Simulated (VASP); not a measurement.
# B2As3 (P-3m1) in VASP: a series of runs

Runs on B2As3. Level: PBE. Tasks: relaxation of cell and atoms.

Everything below comes from runs of VASP 6.6.1. Logs are shortened: lines on timing, memory, paths and dates and some standing lists are left out, and cuts for length are marked.

### 1 The cell of the first run

It takes space group P-3m1 (No. 164, trigonal). The conventional cell has a = 3.796 Å, b = 3.796 Å, c = 5.905 Å, α = 90.00°, β = 90.00°, γ = 120.00°. Within 3.0 Å of B (site symmetry 3m) lie 7 As at 2.29 to 2.63 Å. As (site symmetry -3m) has 6 B at 2.63 Å and 6 As at 3.03 Å within 3.5 Å. As (site symmetry 3m) has 4 B at 2.29 to 2.36 Å and 6 As at 2.78 to 3.03 Å within 3.1 Å.

### 2 Relaxation of cell and atoms, PBE

Contents of INCAR:

```
SYSTEM = B2As3
  PREC = Accurate
  ENCUT = 600
  EDIFF = 1E-7
  ISMEAR = 0
  SIGMA = 0.1
  LREAL = .False.
  LASPH = .True.
  NELM = 100
  ALGO = Normal
  ISIF = 3
  LWAVE = .False.
  LCHARG = .False.
  GGA = PE
  IBRION = 2
  NSW = 90
  EDIFFG = -0.04
```

Contents of KPOINTS:

```
Automatic mesh
0
Gamma
  6 6 4
  0 0 0
```

Contents of POSCAR:

```
B2As3
1.0
    3.7955620913      0.0000000000      0.0000000000
   -1.8977810457      3.2870531927      0.0000000000
    0.0000000000      0.0000000000      5.9052780761
B As
2 3
Direct
    0.3333333333      0.6666666667      0.2450000000
    0.6666666667      0.3333333333      0.7550000000
    0.0000000000      0.0000000000      0.0000000000
    0.3333333333      0.6666666667      0.6450000000
    0.6666666667      0.3333333333      0.3550000000
```

Potentials or basis: VASP PAW PBE potentials, release 64 (B, As).

Command:

```
$ cat potpaw_PBE.64/B/POTCAR potpaw_PBE.64/As/POTCAR > POTCAR
$ mpirun -np 1 vasp_std > vasp.out
```

OUTCAR:

```text
SYSTEM = B2As3
   PREC = Accurate
   ENCUT = 600
   EDIFF = 1E-7
   ISMEAR = 0
   LREAL = .False.
   LASPH = .True.
   NELM = 100
   ISIF = 3
   GGA = PE
   IBRION = 2
   NSW = 90
   EDIFFG = -0.04

 ion  position               nearest neighbor table
   1  0.333  0.667  0.245-   5 2.29   5 2.29   5 2.29   4 2.36
   2  0.667  0.333  0.755-   4 2.29   4 2.29   4 2.29   5 2.36
   3  0.000  0.000  0.000-
   4  0.333  0.667  0.645-   2 2.29   2 2.29   2 2.29   1 2.36   5 2.78   5 2.78   5 2.78
   5  0.667  0.333  0.355-   1 2.29   1 2.29   1 2.29   2 2.36   4 2.78   4 2.78   4 2.78

  LATTYP: Found a hexagonal cell.
 ALAT       =     3.7955620913
 C/A-ratio  =     1.5558375635

  Lattice vectors:

 A1 = (   3.7955620913,   0.0000000000,   0.0000000000)
 A2 = (  -1.8977810457,   3.2870531927,   0.0000000000)
 A3 = (   0.0000000000,   0.0000000000,   5.9052780761)

Analysis of symmetry for initial positions (statically):
=====================================================================
 Subroutine PRICEL returns:
 Original cell was already a primitive cell.

 Routine SETGRP: Setting up the symmetry group for a
 hexagonal supercell.

 Subroutine GETGRP returns: Found 12 space group operations
 (whereof 12 operations were pure point group operations)
 out of a pool of 24 trial point group operations.

The static configuration has the point symmetry D_3d.

Analysis of symmetry for dynamics (positions and initial velocities):
=====================================================================
 Subroutine PRICEL returns:
 Original cell was already a primitive cell.

 Routine SETGRP: Setting up the symmetry group for a
 hexagonal supercell.

 Subroutine GETGRP returns: Found 12 space group operations
 (whereof 12 operations were pure point group operations)
 out of a pool of 24 trial point group operations.

The dynamic configuration has the point symmetry D_3d.

 Subroutine INISYM returns: Found 12 space group operations
 (whereof 12 operations are pure point group operations),
 and found     1 'primitive' translations

----------------------------------------------------------------------------------------

                                     Primitive cell

  volume of cell :      73.6755

  direct lattice vectors                    reciprocal lattice vectors
     3.795562091  0.000000000  0.000000000     0.263465588  0.152111928  0.000000000
    -1.897781046  3.287053193  0.000000000     0.000000000  0.304223857  0.000000000
     0.000000000  0.000000000  5.905278076     0.000000000  0.000000000  0.169340036

  length of vectors
     3.795562091  3.795562091  5.905278076     0.304223857  0.304223857  0.169340036

  position of ions in fractional coordinates (direct lattice)
     0.333333333  0.666666667  0.245000000
     0.666666667  0.333333333  0.755000000
     0.000000000  0.000000000  0.000000000
     0.333333333  0.666666667  0.645000000
     0.666666667  0.333333333  0.355000000

  ion indices of the primitive-cell ions
   primitive index   ion index
                 1           1
                 2           2
                 3           3
                 4           4
                 5           5

----------------------------------------------------------------------------------------

 KPOINTS: Automatic mesh

Automatic generation of k-mesh.
 Grid dimensions read from file:
 generate k-points for:    6    6    4

 Generating k-lattice:

  Cartesian coordinates                     Fractional coordinates (reciprocal lattice)
     0.043910931  0.025351988  0.000000000     0.166666667 -0.000000000  0.000000000
     0.000000000  0.050703976  0.000000000     0.000000000  0.166666667  0.000000000
     0.000000000  0.000000000  0.042335009     0.000000000  0.000000000  0.250000000

  Length of vectors
     0.050703976  0.050703976  0.042335009

  Shift w.r.t. Gamma in fractional coordinates (k-lattice)
     0.000000000  0.000000000  0.000000000

 Subroutine IBZKPT returns following result:
 ===========================================

 Found     24 irreducible k-points:

 Following reciprocal coordinates:
            Coordinates               Weight
  0.000000  0.000000  0.000000      1.000000
  0.166667  0.000000  0.000000      6.000000
  0.333333  0.000000  0.000000      6.000000
  0.500000  0.000000  0.000000      3.000000
  0.166667  0.166667  0.000000      6.000000
  0.333333  0.166667  0.000000     12.000000
[... 16 lines left out ...]
  0.333333  0.166667  0.500000     12.000000
  0.333333  0.333333  0.500000      2.000000
   k-points           NKPTS =     24   k-points in BZ     NKDIM =     24   number of bands    NBANDS=     14
   number of dos      NEDOS =    301   number of ions     NIONS =      5
   total plane-waves  NPLWV =  43200
   dimension x,y,z NGX =    30 NGY =   30 NGZ =   48
   dimension x,y,z NGXF=    60 NGYF=   60 NGZF=   96
   ions per type =               2   3
   NGX,Y,Z   is equivalent  to a cutoff of  13.14, 13.14, 13.51 a.u.
[... 68 lines left out ...]
  Total       -0.3901200     -0.3901200      1.8372999      0.0000000     -0.0000000     -0.0000000
  in kB       -8.4837068     -8.4837068     39.9546601      0.0000000     -0.0000000     -0.0000000
  external PRESSURE =       7.6624155 kB  Pullay stress =       0.0000000 kB
[... 98 lines left out ...]
  FREE ENERGIE OF THE ION-ELECTRON SYSTEM (eV)
  ---------------------------------------------------
  free  energy   TOTEN  =       -22.6742650537 eV

  energy  without entropy=      -22.6549924420  energy(sigma->0) =      -22.66462875

 E-fermi :   5.0912     XC(G=0):  -9.6750

 val. band max:        5.0513902237   @ k =   0.3333   0.1667   0.0000
 cond. band min:       5.1571792092   @ k =   0.3333   0.3333   0.5000
 fundamental gap:      0.1057889856
 Fermi energy:         5.0911638066

 k-point     1 :       0.0000    0.0000    0.0000
  band No.  band energies     occupation
      1     -10.9279      2.00000
      2      -9.7585      2.00000
      3      -5.8487      2.00000
      4      -0.2618      2.00000
      5       2.2805      2.00000
      6       2.3020      2.00000
      7       2.3020      2.00000
      8       2.4359      2.00000
      9       2.4359      2.00000
     10       4.9767      1.89436
     11       4.9767      1.89436
     12       6.2608      0.00000
     13       6.7568      0.00000
     14       7.9571      0.00000
[... 375 lines left out ...]
 k-point    24 :       0.3333    0.3333    0.5000
  band No.  band energies     occupation
      1      -7.1417      2.00000
      2      -7.1417      2.00000
      3      -6.3139      2.00000
      4      -4.0761      2.00000
      5      -4.0761      2.00000
      6      -2.6054      2.00000
      7      -0.2646      2.00000
      8       1.0086      2.00000
      9       1.0086      2.00000
     10       4.0849      2.00000
     11       4.0849      2.00000
     12       5.1572      0.35051
     13       8.2051      0.00000
     14       8.2051      0.00000

 E-fermi :   4.1767     XC(G=0):  -9.7470

 val. band max:        4.1467215763   @ k =   0.3333   0.3333   0.2500
 cond. band min:       4.1984193897   @ k =   0.0000   0.0000   0.2500
 fundamental gap:      0.0516978134
 Fermi energy:         4.1766824197

 k-point     1 :       0.0000    0.0000    0.0000
  band No.  band energies     occupation
      1     -10.1463      2.00000
      2      -9.5312      2.00000
      3      -7.6053      2.00000
      4      -1.7145      2.00000
      5       0.1876      2.00000
      6       4.0526      1.92073
      7       4.0526      1.92073
      8       4.0857      1.80162
      9       4.0857      1.80162
     10       5.0392      0.00000
     11       6.5351      0.00000
     12       6.5351      0.00000
     13       6.9472      0.00000
     14       8.9336      0.00000
[... 375 lines left out ...]
 k-point    24 :       0.3333    0.3333    0.5000
  band No.  band energies     occupation
      1      -6.1838      2.00000
      2      -6.1838      2.00000
      3      -5.8295      2.00000
      4      -3.4163      2.00000
      5      -3.4163      2.00000
      6      -1.6398      2.00000
      7      -0.5435      2.00000
      8       0.4912      2.00000
      9       0.4912      2.00000
     10       2.8954      2.00000
     11       2.8954      2.00000
     12       4.0580      1.90676
     13       6.3159      0.00000
     14       6.3159      0.00000

[... ionic steps 4 to 60 ...]

--------------------------------------- Ionic step       61  -------------------------------------------

 number of electron      21.0000000 magnetization

------------------------ aborting loop because EDIFF is reached ----------------------------------------

  FORCE on cell =-STRESS in cart. coord.  units (eV):
  Direction    XX          YY          ZZ          XY          YZ          ZX
  --------------------------------------------------------------------------------------
  -------------------------------------------------------------------------------------
  Total       -0.0894545     -0.0894545     -0.0953912      0.0000000      0.0000000      0.0000000
  in kB       -1.8918247     -1.8918247     -2.0173788      0.0000000      0.0000000      0.0000000
  external PRESSURE =      -1.9336761 kB  Pullay stress =       0.0000000 kB
[... 63 lines left out ...]
  energy  without entropy=      -24.7282931908  energy(sigma->0) =      -24.73026698

--------------------------------------- Ionic step       63  -------------------------------------------

 number of electron      21.0000001 magnetization

 Free energy of the ion-electron system (eV)
  ---------------------------------------------------
  ext. energy  EPLUGINS =         0.00000000
  ---------------------------------------------------
  free energy    TOTEN  =       -24.73257400 eV

  energy without entropy =      -24.72865446  energy(sigma->0) =      -24.73061423

 E-fermi :   5.6238     XC(G=0): -10.5740

 val. band max:        5.5809591198   @ k =   0.3333   0.3333   0.5000
 cond. band min:       5.6529888645   @ k =   0.1667   0.0000   0.5000
 fundamental gap:      0.0720297447
 Fermi energy:         5.6238321094

 k-point     1 :       0.0000    0.0000    0.0000
  band No.  band energies     occupation
      1      -9.4543      2.00000
      2      -8.0230      2.00000
      3      -6.0125      2.00000
      4       0.2030      2.00000
      5       1.8666      2.00000
      6       5.2705      2.00000
      7       5.2705      2.00000
      8       5.4162      1.99668
      9       5.4162      1.99668
     10       7.1312      0.00000
     11       7.1312      0.00000
     12       8.2172      0.00000
     13       9.4424      0.00000
     14       9.9048      0.00000
[... 421 lines left out ...]
  FREE ENERGIE OF THE ION-ELECTRON SYSTEM (eV)
  ---------------------------------------------------
  free  energy   TOTEN  =       -24.7325740007 eV

  energy  without entropy=      -24.7286544586  energy(sigma->0) =      -24.73061423

 reached required accuracy - stopping structural energy minimisation
```

It took 17 min on 1 thread of Intel Xeon Platinum 8488C (Sapphire Rapids), shared host; peak memory 0.21 GiB.

Results:

| Property | Result |
| --- | --- |
| Free energy | -24.7326 eV |
| Relaxed volume | 15.15 Å³/atom |
| Relaxed cell | a = 3.327 Å, b = 3.327 Å, c = 7.903 Å, α = 90.00°, β = 90.00°, γ = 120.00° |
| Space group after relaxing (to 0.1 Å) | P-3m1 (No. 164) |
| Energy gained by relaxing | 475.7 meV/atom |
| Ionic steps | 63 |
| Pressure after relaxing | 0.0 GPa |
| Largest force after relaxing | 0.036 eV/Å |
| Band gap on the k mesh | zero (an odd number of electrons rules out a gap without spin polarisation) |

Forces in eV/Å, atoms in the order of the input:
```
B    0.000  0.000 -0.001
B    0.000  0.000  0.001
As   0.000  0.000  0.000
As   0.000  0.000  0.036
As   0.000  0.000 -0.036
```

The path:
| step | energy change (eV) | largest force (eV/Å) | pressure (GPa) | volume (Å³) |
| --- | --- | --- | --- | --- |
| 1 | 0.0000 | 0.7287 | 0.77 | 73.68 |
| 3 | -0.3201 | 0.0284 | -2.98 | 76.54 |
| 5 | -0.4816 | 0.9624 | 5.67 | 86.15 |
| 7 | -0.7022 | 0.5644 | 0.19 | 96.18 |
| 9 | -0.7367 | 0.5005 | -1.99 | 101.70 |
| 11 | -0.8263 | 0.6930 | -2.32 | 104.85 |
| 13 | -0.8359 | 0.9146 | -1.42 | 107.94 |
| 15 | -0.9246 | 0.6450 | -0.04 | 104.27 |
| 17 | -0.9832 | 0.5865 | 1.08 | 103.55 |
| 19 | -1.2088 | 0.3504 | -4.00 | 111.88 |
| 21 | -1.2625 | 0.3064 | -3.84 | 112.14 |
| 23 | -1.3790 | 0.1281 | -3.16 | 113.21 |
| 25 | -1.4029 | 0.1308 | -2.37 | 111.96 |
| 27 | -1.4305 | 0.1868 | -0.01 | 108.25 |
| 29 | -1.4720 | 0.2318 | 0.02 | 105.83 |
| 31 | -1.4878 | 0.3840 | 0.18 | 103.49 |
| 33 | -1.5297 | 0.3094 | -1.21 | 103.41 |
| 35 | -1.5552 | 0.0764 | -3.34 | 103.12 |
| 37 | -1.5800 | 0.0143 | -3.37 | 101.80 |
| 39 | -1.6357 | 0.6304 | -4.43 | 96.60 |
| 41 | -1.8167 | 0.7927 | -2.81 | 88.38 |
| 43 | -0.8623 | 0.8417 | 33.21 | 57.24 |
| 45 | -2.0552 | 0.5513 | 6.52 | 74.37 |
| 47 | -2.1329 | 0.1243 | 8.36 | 69.81 |
| 49 | -2.2872 | 0.2820 | 2.36 | 72.84 |
| 51 | -2.3187 | 0.5624 | -1.41 | 75.13 |
| 53 | -2.3616 | 0.2523 | -0.61 | 74.97 |
| 55 | -2.3624 | 0.1323 | 0.20 | 74.81 |
| 57 | -2.3669 | 0.2022 | -0.13 | 74.87 |
| 59 | -2.3740 | 0.0532 | 0.92 | 74.69 |
| 61 | -2.3780 | 0.0695 | -0.19 | 75.76 |
| 63 | -2.3784 | 0.0364 | -0.04 | 75.76 |

Final structure:
```xyz
5
Lattice="3.3271 0.0000 0.0000 -1.6635 2.8813 0.0000 0.0000 0.0000 7.9028" Properties=species:S:1:pos:R:3 pbc="T T T"
B     0.0000    1.9209    1.6099
B     1.6635    0.9604    6.2930
As    0.0000    0.0000    0.0000
As    0.0000    1.9209    5.4183
As    1.6635    0.9604    2.4845
```

Levels at points of the mesh, in eV from the Fermi level:
```csv
k point,band 7,band 8,band 9,band 10,band 11,band 12,band 13,band 14
"(0.00, 0.00, 0.00)",-0.35,-0.21,-0.21,1.51,1.51,2.59,3.82,4.28
"(0.50, 0.00, 0.00)",-3.31,-2.33,-1.82,-1.66,-0.28,0.33,1.36,2.92
"(0.00, 0.00, 0.50)",-0.32,-0.23,-0.23,-0.15,1.47,1.47,4.26,4.26
"(0.50, 0.00, 0.50)",-3.20,-3.10,-2.65,-2.52,0.46,1.46,1.67,2.78
```

Caveat: a cell axis changed by over 15 % at a fixed basis, so the end point is rough; this functional lacks dispersion, which binds layers or chains, so the pressure and a relaxed spacing across them are unreliable; an odd number of electrons without spin polarisation forces a metal; a magnetic or distorted state may lie lower.

### 3 Relaxation of cell and atoms, PBE

This run uses another cell than the first one, of 15.14 Å³/atom.

Contents of INCAR:

```
SYSTEM = B2As3
ALGO = Normal ; EDIFF = 1E-7
EDIFFG = -0.01 ; ENCUT = 600
GGA = PE ; IBRION = 2
ISIF = 3 ; ISMEAR = 0
LASPH = .True. ; LCHARG = .False.
LREAL = .False. ; LWAVE = .False.
NELM = 80 ; NSW = 100
PREC = Accurate ; SIGMA = 0.1
```

Contents of KPOINTS:

```
k-points
0
Gamma
  12 12 6
  0 0 0
```

Contents of POSCAR:

```
B2As3
1.0
    3.3256635175      0.0000000000      0.0000000000
   -1.6628317588      2.8801090906      0.0000000000
    0.0000000000      0.0000000000      7.9057143352
B As
2 3
Direct
    0.3333333333      0.6666666667      0.2031525379
    0.6666666667      0.3333333333      0.7968474621
    0.0000000000      0.0000000000      0.0000000000
    0.3333333333      0.6666666667      0.6870850798
    0.6666666667      0.3333333333      0.3129149202
```

Potentials or basis: VASP PAW PBE potentials, release 64 (B, As).

Command:

```
$ cat potpaw_PBE.64/B/POTCAR potpaw_PBE.64/As/POTCAR > POTCAR
$ mpirun -np 1 vasp_std > vasp.out
```

It took 7.9 min on 1 thread of Intel Xeon Platinum 8488C (Sapphire Rapids), shared host; peak memory 0.32 GiB.

It converged, with:

- Free energy: -24.7207 eV
- Relaxed volume: 15.21 Å³/atom
- Relaxed cell: a = 3.308 Å, b = 3.308 Å, c = 8.025 Å, α = 90.00°, β = 90.00°, γ = 120.00°
- Space group after relaxing (to 0.1 Å): P-3m1 (No. 164)
- Energy gained by relaxing: 2.7 meV/atom
- Ionic steps: 13
- Pressure after relaxing: 0.1 GPa
- Largest force after relaxing: 0.003 eV/Å
- Band gap on the k mesh: zero (an odd number of electrons rules out a gap without spin polarisation)

Forces in eV/Å, atoms in the order of the input:
```
B    0.000  0.000 -0.003
B    0.000  0.000  0.003
As   0.000  0.000  0.000
As   0.000  0.000  0.001
As   0.000  0.000 -0.001
```

Stress tensor (GPa, compression positive):
```
 0.09  0.00  0.00
 0.00  0.09  0.00
 0.00  0.00 -0.02
```

Step by step:
| step | energy change (eV) | largest force (eV/Å) | pressure (GPa) | volume (Å³) |
| --- | --- | --- | --- | --- |
| 1 | 0.0000 | 0.2339 | 0.28 | 75.72 |
| 2 | -0.0117 | 0.0848 | -0.38 | 76.01 |
| 3 | -0.0120 | 0.0419 | -0.29 | 75.97 |
| 4 | -0.0124 | 0.0521 | 0.16 | 75.69 |
| 5 | -0.0124 | 0.0512 | 0.12 | 75.71 |
| 6 | -0.0128 | 0.0390 | 0.11 | 75.71 |
| 7 | -0.0133 | 0.0193 | 0.08 | 75.71 |
| 8 | -0.0133 | 0.0206 | 0.07 | 75.72 |
| 9 | -0.0135 | 0.0288 | -0.01 | 75.84 |
| 10 | -0.0135 | 0.0448 | -0.16 | 76.09 |
| 11 | -0.0136 | 0.0395 | -0.11 | 76.01 |
| 12 | -0.0136 | 0.0286 | -0.06 | 76.02 |
| 13 | -0.0137 | 0.0032 | 0.05 | 76.06 |

Final structure:
```cif
data_structure
_symmetry_space_group_name_H-M 'P 1'
_symmetry_Int_Tables_number 1
_cell_length_a 3.3083
_cell_length_b 3.3083
_cell_length_c 8.0246
_cell_angle_alpha 90.000
_cell_angle_beta 90.000
_cell_angle_gamma 120.000
_cell_volume 76.06
loop_
_atom_site_label
_atom_site_type_symbol
_atom_site_fract_x
_atom_site_fract_y
_atom_site_fract_z
_atom_site_occupancy
B1 B 0.33333 0.66667 0.19977 1
B2 B 0.66667 0.33333 0.80023 1
As1 As 0.00000 0.00000 0.00000 1
As2 As 0.33333 0.66667 0.68814 1
As3 As 0.66667 0.33333 0.31186 1
```

Levels at points of the mesh, in eV from the Fermi level:
| k point | band 7 | band 8 | band 9 | band 10 | band 11 | band 12 | band 13 | band 14 |
| --- | --- | --- | --- | --- | --- | --- | --- | --- |
| (0.00, 0.00, 0.00) | -0.42 | -0.32 | -0.32 | 1.37 | 1.37 | 2.18 | 3.64 | 4.16 |
| (0.50, 0.00, 0.00) | -3.44 | -2.46 | -2.14 | -1.97 | -0.43 | 0.13 | 1.18 | 2.71 |
| (0.00, 0.00, 0.50) | -0.41 | -0.41 | -0.32 | -0.32 | 1.33 | 1.33 | 3.95 | 4.16 |
| (0.50, 0.00, 0.50) | -3.35 | -3.25 | -2.85 | -2.62 | 0.23 | 1.29 | 1.44 | 2.49 |

Caveat: this functional lacks dispersion, which binds layers or chains, so the pressure and a relaxed spacing across them are unreliable; an odd number of electrons without spin polarisation forces a metal; a magnetic or distorted state may lie lower.

The gap in the log of VASP goes by the Fermi energy; the results here count the filled bands.